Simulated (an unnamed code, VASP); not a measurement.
## P in VASP and in the unnamed code

```xyz
8
Lattice="3.2962 0.0000 0.0000 0.0000 4.4392 0.0000 0.0000 0.0000 21.7462" Properties=species:S:1:pos:R:3 pbc="T T T"
P     1.6481    4.0729    4.5000
P     0.0000    2.5858    4.5000
P     1.6481    0.3663    6.6231
P     0.0000    1.8533    6.6231
P     2.4721    2.5858   10.3331
P     4.1202    4.0729   10.3331
P     2.4721    6.2925   12.4562
P     4.1202    4.8054   12.4562
```

Alike in both runs: task single point; functional PBE; dispersion D3(BJ); k mesh 8 × 6 × 1; occupations gaussian, width 0.05 eV; no spin polarisation.

|  | VASP | unnamed code |
| --- | --- | --- |
| version | VASP 6.6.1 | unnamed code |
| potentials or method | VASP PAW PBE potentials, release 64 (P) | scalar-relativistic, plane waves, PAW |
| plane-wave cutoff (eV) | 520 | 420 |
| valence electrons in the cell | 40 | 40 |

```csv
,VASP,unnamed code,unnamed code less VASP
gap on the k mesh at the Fermi level (eV),0.41,0.40,-0.015
least direct gap on the mesh (eV),0.41,0.40,-0.015
rms of the force components (eV/Å),0.035,0.046,+0.0114
```

Atom by atom the forces differ by 0.031 eV/Å (rms over components).

Cost of the runs:

- unnamed code: 15 s of wall time on 1 thread of an Arm Neoverse V2, started by `dft run input.yaml --threads 1 --pin off --max-ram 3072MiB --backend cpu --events-out ev --progress --plain --runs-dir out`.

Each run was timed once on a host shared with other jobs, which can slow it. A run may also have computed things that aren't shown. The unnamed code was a development build. These times show the scale of the cost.
